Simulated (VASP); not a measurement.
# Si4BBr2 (P-3m1) in VASP: single point with PBE

Aim: the single point of Si4BBr2 with PBE.

Everything below comes from runs of VASP 6.6.1. Logs are shortened: lines on timing, memory, paths and dates and some standing lists are left out, and cuts for length are marked.

## 1. The cell of the first run

The structure is trigonal, space group P-3m1 (No. 164). The conventional cell has a = 3.676 Å, b = 3.676 Å, c = 13.951 Å, α = 90.00°, β = 90.00°, γ = 120.00°. Si (site symmetry 3m) has 1 Br at 2.25 Å and 3 B at 2.30 Å and 3 Si at 2.75 Å within 3.0 Å. Si (site symmetry 3m) has 3 Si at 2.22 Å within 2.9 Å. Within 3.0 Å of B (site symmetry -3m) lie 6 Si at 2.30 Å. Br (site symmetry 3m) has 1 Si at 2.25 Å within 3.0 Å.

## 2. Single point, PBE

Contents of INCAR:

```
PREC     = Accurate       # precision mode
ENCUT    = 520            # plane-wave cutoff, eV
EDIFF    = 1E-7           # SCF threshold, eV
ISMEAR   = 0              # smearing method
SIGMA    = 0.1            # smearing width, eV
LREAL    = F              # projectors in reciprocal space
LASPH    = T              # aspherical terms in the spheres
NELM     = 100            # most SCF steps
ALGO     = Fast           # electronic algorithm
ISIF     = 2              # what is computed and relaxed
LWAVE    = F              # write WAVECAR
LCHARG   = F              # write CHGCAR
GGA      = PE             # functional
NBANDS   = 26             # bands
```

Contents of KPOINTS:

```
Automatic mesh
0
Gamma
  12 12 4
```

Contents of POSCAR:

```
Si4BBr2
1.0
    3.6762355088      0.0000000000      0.0000000000
   -1.8381177544      3.1837133409      0.0000000000
    0.0000000000      0.0000000000     13.9510105075
Si B Br
4 1 2
Direct
    0.3333333333      0.6666666667      0.5628553438
    0.6666666667      0.3333333333      0.4371446562
    0.3333333333      0.6666666667      0.0239077046
    0.6666666667      0.3333333333      0.9760922954
    0.0000000000      0.0000000000      0.5000000000
    0.6666666667      0.3333333333      0.2760600769
    0.3333333333      0.6666666667      0.7239399231
```

Potentials or basis: VASP PAW PBE potentials, release 64 (Si, B, Br).

Started as:

```bash
$ cat potpaw_PBE.64/Si/POTCAR potpaw_PBE.64/B/POTCAR potpaw_PBE.64/Br/POTCAR > POTCAR
$ mpirun -np 1 vasp_std > vasp.out
```

OUTCAR:

```text
PREC = Accurate
   ENCUT = 520
   EDIFF = 1E-7
   ISMEAR = 0
   LREAL = F
   LASPH = T
   NELM = 100
   ISIF = 2
   GGA = PE

 ion  position               nearest neighbor table
   1  0.333  0.667  0.563-   7 2.25   5 2.30   5 2.30   5 2.30   2 2.75   2 2.75   2 2.75
   2  0.667  0.333  0.437-   6 2.25   5 2.30   5 2.30   5 2.30   1 2.75   1 2.75   1 2.75
   3  0.333  0.667  0.024-   4 2.22   4 2.22   4 2.22
   4  0.667  0.333  0.976-   3 2.22   3 2.22   3 2.22
   5  0.000  0.000  0.500-   1 2.30   2 2.30   1 2.30   2 2.30   2 2.30   1 2.30
   6  0.667  0.333  0.276-   2 2.25
   7  0.333  0.667  0.724-   1 2.25

  LATTYP: Found a hexagonal cell.
 ALAT       =     3.6762355088
 C/A-ratio  =     3.7949175112

  Lattice vectors:

 A1 = (   3.6762355088,   0.0000000000,   0.0000000000)
 A2 = (  -1.8381177544,   3.1837133409,   0.0000000000)
 A3 = (   0.0000000000,   0.0000000000,  13.9510105075)

Analysis of symmetry for initial positions (statically):
=====================================================================
 Subroutine PRICEL returns:
 Original cell was already a primitive cell.

 Routine SETGRP: Setting up the symmetry group for a
 hexagonal supercell.

 Subroutine GETGRP returns: Found 12 space group operations
 (whereof 12 operations were pure point group operations)
 out of a pool of 24 trial point group operations.

The static configuration has the point symmetry D_3d.

Analysis of symmetry for dynamics (positions and initial velocities):
=====================================================================
 Subroutine PRICEL returns:
 Original cell was already a primitive cell.

 Routine SETGRP: Setting up the symmetry group for a
 hexagonal supercell.

 Subroutine GETGRP returns: Found 12 space group operations
 (whereof 12 operations were pure point group operations)
 out of a pool of 24 trial point group operations.

The dynamic configuration has the point symmetry D_3d.

 Subroutine INISYM returns: Found 12 space group operations
 (whereof 12 operations are pure point group operations),
 and found     1 'primitive' translations

----------------------------------------------------------------------------------------

                                     Primitive cell

  volume of cell :     163.2837

  direct lattice vectors                    reciprocal lattice vectors
     3.676235509  0.000000000  0.000000000     0.272017393  0.157049315  0.000000000
    -1.838117754  3.183713341  0.000000000     0.000000000  0.314098630  0.000000000
     0.000000000  0.000000000 13.951010507     0.000000000  0.000000000  0.071679396

  length of vectors
     3.676235509  3.676235509 13.951010507     0.314098630  0.314098630  0.071679396

  position of ions in fractional coordinates (direct lattice)
     0.333333333  0.666666667  0.562855344
     0.666666667  0.333333333  0.437144656
     0.333333333  0.666666667  0.023907705
     0.666666667  0.333333333  0.976092295
     0.000000000  0.000000000  0.500000000
     0.666666667  0.333333333  0.276060077
     0.333333333  0.666666667  0.723939923

  ion indices of the primitive-cell ions
   primitive index   ion index
                 1           1
                 2           2
                 3           3
                 4           4
                 5           5
                 6           6
                 7           7

----------------------------------------------------------------------------------------

 KPOINTS: Automatic mesh

Automatic generation of k-mesh.
 Grid dimensions read from file:
 generate k-points for:   12   12    4

 Generating k-lattice:

  Cartesian coordinates                     Fractional coordinates (reciprocal lattice)
     0.022668116  0.013087443  0.000000000     0.083333333 -0.000000000  0.000000000
     0.000000000  0.026174886  0.000000000     0.000000000  0.083333333  0.000000000
     0.000000000  0.000000000  0.017919849     0.000000000  0.000000000  0.250000000

  Length of vectors
     0.026174886  0.026174886  0.017919849

  Shift w.r.t. Gamma in fractional coordinates (k-lattice)
     0.000000000  0.000000000  0.000000000

 Subroutine IBZKPT returns following result:
 ===========================================

 Found     69 irreducible k-points:

 Following reciprocal coordinates:
            Coordinates               Weight
  0.000000  0.000000  0.000000      1.000000
  0.083333  0.000000  0.000000      6.000000
  0.166667 -0.000000  0.000000      6.000000
  0.250000  0.000000  0.000000      6.000000
  0.333333  0.000000  0.000000      6.000000
  0.416667  0.000000  0.000000      6.000000
[... 16 lines left out ...]
  0.166667 -0.000000  0.250000      6.000000
  0.000000  0.166667  0.250000      6.000000
 [... further k-points ...]
   k-points           NKPTS =     69   k-points in BZ     NKDIM =     69   number of bands    NBANDS=     26
   number of dos      NEDOS =    301   number of ions     NIONS =      7
   total plane-waves  NPLWV =  84672
   dimension x,y,z NGX =    28 NGY =   28 NGZ =  108
   dimension x,y,z NGXF=    56 NGYF=   56 NGZF=  216
   ions per type =               4   1   2
   NGX,Y,Z   is equivalent  to a cutoff of  12.66, 12.66, 12.87 a.u.
   NGXF,Y,Z  is equivalent  to a cutoff of  25.32, 25.32, 25.74 a.u.
 SYSTEM =  unknown system
   PREC   = accura    normal or accurate (medium, high low for compatibility)
   ISTART =      0    job   : 0-new  1-cont  2-samecut
   ICHARG =      2    charge: 1-file 2-atom 10-const
   ISPIN  =      1    spin polarized calculation?
   LNONCOLLINEAR =      F non collinear calculations
   LSORBIT =      F    spin-orbit coupling
   LASPH  =      T    aspherical Exc in radial PAW
   ENCUT  =  520.0 eV  38.22 Ry    6.18 a.u.   6.84  6.84 25.94*2*pi/ulx,y,z
   NELM   =    100;   NELMIN=  2; NELMDL= -5     # of ELM steps
   EDIFF  = 0.1E-06   stopping-criterion for ELM
   LREAL  =      F    real-space projection
   EDIFFG = 0.1E-05   stopping-criterion for IOM
   NSW    =      0    number of steps for IOM
   IBRION =     -1    ionic relax: 0-MD 1-quasi-New 2-CG
   NFREE  =      0    steps in history (QN), initial steepest desc. (CG)
   ISIF   =      2    stress and relaxation
   ISYM   =      2    0-nonsym 1-usesym 2-fastsym
   POTIM  = 0.5000    time-step for ionic-motion
   TEBEG  =    0.0;   TEEND  =   0.0 temperature during run
   PSTRESS=    0.0 pullay stress
   NELECT =      33.0000    total number of electrons
   NUPDOWN=      -1.0000    fix difference up-down
   EMIN   =  10.00;   EMAX   =-10.00  energy-range for DOS
   EFERMI =   0.00;   METHOD = LEGACY
   ISMEAR =     0;   SIGMA  =   0.10  broadening in eV -4-tet -1-fermi 0-gaus
   EFERMI_NEDOS =   21; number of points for ismear=-14 and -15
   IALGO  =     68    algorithm
   IMIX   =      4    mixing-type and parameters
     AMIX     =   0.40;   BMIX     =  1.00
     AMIX_MAG =   1.60;   BMIX_MAG =  1.00
  volume/ion in A,a.u.               =      23.33       157.41
  Fermi-wavevector in a.u.,A,eV,Ry     =   0.960724  1.815505 12.558041  0.922990
  Thomas-Fermi vector in A             =   2.090033
   LORBIT       =      0    0 simple, 1 ext, 2 COOP (PROOUT), +10 PAW based schemes
   GGA     = PE    functional components
   LHFCALC =     F    Hartree Fock is set to
   AEXX    =    0.0000 exact exchange contribution
   IVDW    =     0    specifies the selected vdW correction
   LEPSILON=     F    determine dielectric tensor
   LRPA    =     F    only Hartree local field effects (RPA)
 non-spin polarized calculation
 RMM-DIIS sequential band-by-band and
 Gauss-broadening in eV      SIGMA  =   0.10
  energy-cutoff  :      520.00
  volume of cell :      163.28
 maximum number of plane-waves:      4422
   NGX = 13   NGY = 13   NGZ = 51

 number of electron      32.9999998 magnetization

 Free energy of the ion-electron system (eV)
  ---------------------------------------------------
  ext. energy  EPLUGINS =         0.00000000
  ---------------------------------------------------
  free energy    TOTEN  =       -29.87655935 eV

  energy without entropy =      -29.87079782  energy(sigma->0) =      -29.87367858

 E-fermi :   3.4077     XC(G=0):  -8.6559

 val. band max:        3.4074922632   @ k =   0.3333   0.3333   0.2500
 cond. band min:       3.4120748428   @ k =  -0.1667   0.5000   0.2500
 fundamental gap:      0.0045825796
 Fermi energy:         3.4077433834

 k-point     1 :       0.0000    0.0000    0.0000
  band No.  band energies     occupation
      1     -12.4206      2.00000
      2     -12.3485      2.00000
      3      -9.0817      2.00000
      4      -7.6913      2.00000
      5      -4.3081      2.00000
      6      -2.0732      2.00000
[... 18 lines left out ...]
     25       7.7622      0.00000
     26       8.9060      0.00000

 k-point     2 :       0.0833    0.0000    0.0000
  band No.  band energies     occupation
      1     -12.3898      2.00000
      2     -12.3208      2.00000
      3      -8.9963      2.00000
      4      -7.6002      2.00000
      5      -4.2515      2.00000
      6      -2.0519      2.00000
[... 18 lines left out ...]
     25       7.8698      0.00000
     26       8.3801      0.00000

 k-point     3 :       0.1667   -0.0000    0.0000
  band No.  band energies     occupation
      1     -12.3039      2.00000
      2     -12.2437      2.00000
      3      -8.7401      2.00000
      4      -7.3284      2.00000
      5      -4.0957      2.00000
      6      -2.0125      2.00000
[... 572 lines left out ...]
 k-point    23 :       0.1667   -0.0000    0.2500
  band No.  band energies     occupation
      1     -12.3037      2.00000
      2     -12.2439      2.00000
      3      -8.7396      2.00000
      4      -7.3298      2.00000
      5      -4.0846      2.00000
      6      -2.0608      2.00000
[... 18 lines left out ...]
     25       8.5095      0.00000
     26       9.0705      0.00000

 k-point    24 :       0.0000    0.1667    0.2500
  band No.  band energies     occupation
      1     -12.3037      2.00000
      2     -12.2439      2.00000
      3      -8.7396      2.00000
      4      -7.3298      2.00000
      5      -4.0851      2.00000
      6      -2.0581      2.00000
[... 18 lines left out ...]
     25       8.4928      0.00000
     26       9.1510      0.00000

 [... further k-points ...]

------------------------ aborting loop because EDIFF is reached ----------------------------------------

  FORCE on cell =-STRESS in cart. coord.  units (eV):
  Direction    XX          YY          ZZ          XY          YZ          ZX
  --------------------------------------------------------------------------------------
  -------------------------------------------------------------------------------------
  Total       -0.0052759     -0.0052759     -0.0138652      0.0000000      0.0000000      0.0000000
  in kB       -0.0517683     -0.0517683     -0.1360483      0.0000000      0.0000000      0.0000000
  external PRESSURE =      -0.0798616 kB  Pullay stress =       0.0000000 kB

 VOLUME and BASIS-vectors are now :
 -----------------------------------------------------------------------------
  energy-cutoff  :      520.00
  volume of cell :      163.28
      direct lattice vectors                 reciprocal lattice vectors
     3.676235509  0.000000000  0.000000000     0.272017393  0.157049315  0.000000000
    -1.838117754  3.183713341  0.000000000     0.000000000  0.314098630  0.000000000
     0.000000000  0.000000000 13.951010507     0.000000000  0.000000000  0.071679396

 POSITION                                       TOTAL-FORCE (eV/Angst)
 -----------------------------------------------------------------------------------
     -0.00000      2.12248      7.85240         0.000000     -0.000000     -0.006402
      1.83812      1.06124      6.09861        -0.000000      0.000000      0.006402
     -0.00000      2.12248      0.33354         0.000000      0.000000     -0.016312
      1.83812      1.06124     13.61747        -0.000000     -0.000000      0.016312
      0.00000      0.00000      6.97551        -0.000000      0.000000      0.000000
      1.83812      1.06124      3.85132         0.000000     -0.000000     -0.000057
     -0.00000      2.12248     10.09969        -0.000000      0.000000      0.000057
 -----------------------------------------------------------------------------------
    total drift:                               -0.000000      0.000000      0.000000

  FREE ENERGIE OF THE ION-ELECTRON SYSTEM (eV)
  ---------------------------------------------------
  free  energy   TOTEN  =       -29.8765593474 eV

  energy  without entropy=      -29.8707978217  energy(sigma->0) =      -29.87367858
```

It took 7.7 min on 1 thread of Intel Xeon Platinum 8259CL at 2.50GHz (Skylake/Cascade Lake), shared host; peak memory 0.44 GiB.

Results:

```yaml
Free_energy: -29.8766 eV
Pressure: 0.0 GPa
Largest_force: 0.016 eV/Å
Band_gap_on_the_k_mesh: zero (an odd number of electrons rules out a gap without spin polarisation)
```

Forces on the atoms (eV/Å):
```
Si   0.000  0.000 -0.006
Si   0.000  0.000  0.006
Si   0.000  0.000 -0.016
Si   0.000  0.000  0.016
B    0.000  0.000  0.000
Br   0.000  0.000  0.000
Br   0.000  0.000  0.000
```

Levels at points of the mesh, in eV from the Fermi level:
```tsv
k point	band 15	band 16	band 17	band 18	band 19	band 20
(0.00, 0.00, 0.00)	-0.26	-0.26	0.67	0.67	1.93	2.37
(0.50, 0.00, 0.00)	-1.83	-1.50	-0.85	0.56	0.67	1.93
(0.00, 0.00, 0.50)	-0.26	-0.26	0.67	0.67	2.29	2.64
(0.50, 0.00, 0.50)	-1.89	-1.42	-0.83	0.33	0.89	1.93
```

Caveat: an odd number of electrons without spin polarisation forces a metal; a magnetic or distorted state may lie lower.
